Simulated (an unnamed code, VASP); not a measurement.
# Y3NiGe2F3: VASP beside the unnamed code

The input INCAR:

```
PREC = Accurate ; ENCUT = 520
EDIFF = 1E-7 ; ISMEAR = 0
SIGMA = 0.0531 ; LREAL = F
LASPH = T ; NELM = 100
ALGO = Normal ; ISIF = 2
LWAVE = F ; LCHARG = T
GGA = PE ; LELF = T
LVHAR = T ; NBANDS = 56
```

File KPOINTS:

```
regular mesh
0
Gamma
  3 3 5
```

Contents of POSCAR:

```
Y3NiGe2F3
1.0
    3.4204110000      5.9243240000      0.0000000000
   -3.4204110000      5.9243240000      0.0000000000
    0.0000000000      0.0000000000      4.0923240000
F Y Ge Ni
3 3 2 1
Direct
    0.2268000000      0.7732000000      0.5000000000
    0.7732000000      0.0000000000      0.5000000000
    0.0000000000      0.2268000000      0.5000000000
    0.5963000000      0.4037000000      0.0000000000
    0.4037000000      0.0000000000      0.0000000000
    0.0000000000      0.5963000000      0.0000000000
    0.3333300000      0.3333400000      0.5000000000
    0.6666700000      0.6666600000      0.5000000000
    0.0000000000      0.0000000000      0.0000000000
```

Input for the unnamed code:

```yaml
crystal:
  lattice:
    - [3.420411, 5.924324, 0.0]
    - [-3.420411, 5.924324, 0.0]
    - [0.0, 0.0, 4.092324]
  atoms:
    - { symbol: F, position: [0.2268, 0.7732, 0.5] }
    - { symbol: F, position: [0.7732, 0.0, 0.5] }
    - { symbol: F, position: [0.0, 0.2268, 0.5] }
    - { symbol: "Y", position: [0.5963, 0.4037, 0.0] }
    - { symbol: "Y", position: [0.4037, 0.0, 0.0] }
    - { symbol: "Y", position: [0.0, 0.5963, 0.0] }
    - { symbol: Ge, position: [0.33333, 0.33334, 0.5] }
    - { symbol: Ge, position: [0.66667, 0.66666, 0.5] }
    - { symbol: Ni, position: [0.0, 0.0, 0.0] }
  symmetry: { tolerance: 0.0003 }
kpoints:
  mp_grid: { grid: [3, 3, 5], shift: [0, 0, 0] }
magnetization:
  spin_polarized: false
scf:
  occupations: { method: gaussian, width: 0.0531 }
  mixing: { preconditioner: kerker }
hamiltonian:
  pseudopotentials: { kind: paw }
  xc: pbe
basis:
  ecutwfc: 420
output:
  forces: true
  stress: true
  eigenvalues: true
  write_density: true
  write_potential: true
  elf: true
  volumetric_format: npy
```

Alike in both runs: task single point; functional PBE; k mesh 3 × 3 × 5; occupations gaussian, width 0.0531 eV; no spin polarisation.

|  | VASP | unnamed code |
| --- | --- | --- |
| version | VASP 6.6.1 | unnamed code |
| potentials or method | VASP PAW PBE potentials, release 64 (F, Y_sv, Ge_d, Ni) | PAW plane waves |
| plane-wave cutoff (eV) | 520 | 420 |
| valence electrons in the cell | 92 | 100 |

```tsv
	VASP	unnamed code	unnamed code less VASP
gap on the k mesh at the Fermi level (eV)	none	none	-
pressure (GPa)	1.2	1.3	+0.15
traceless stress, the component that is largest in VASP (GPa)	-6.89	-6.88	+0.009
rms of the force components (eV/Å)	0.315	0.317	+0.0023
```

Atom by atom the forces differ by 0.002 eV/Å (rms over components). A gap of «none» marks a metal or a gap that the smearing closes. VASP's potentials hold 92 valence electrons a cell and the unnamed code's 100, so a difference there can come from the potentials and not from the codes. The unnamed code's warnings: structure snapped to symmetry.

How long it took:

|  | VASP | unnamed code |
| --- | --- | --- |
| wall time | not given | 21 s |
| run on | 1 core | 1 thread |
| processor | Intel Xeon Platinum 8488C (Sapphire Rapids) | Arm Neoverse V1 |
| launch command | `mpirun -np 1 vasp_std > vasp.out` | `dft run input.yaml --threads 1 --pin off --max-ram 2560MiB --backend cpu --events-out ev --progress --plain --runs-dir out` |

Each run was timed once on a host shared with other jobs, which can slow it. A run may also have computed things that aren't shown. The unnamed code was a development build.
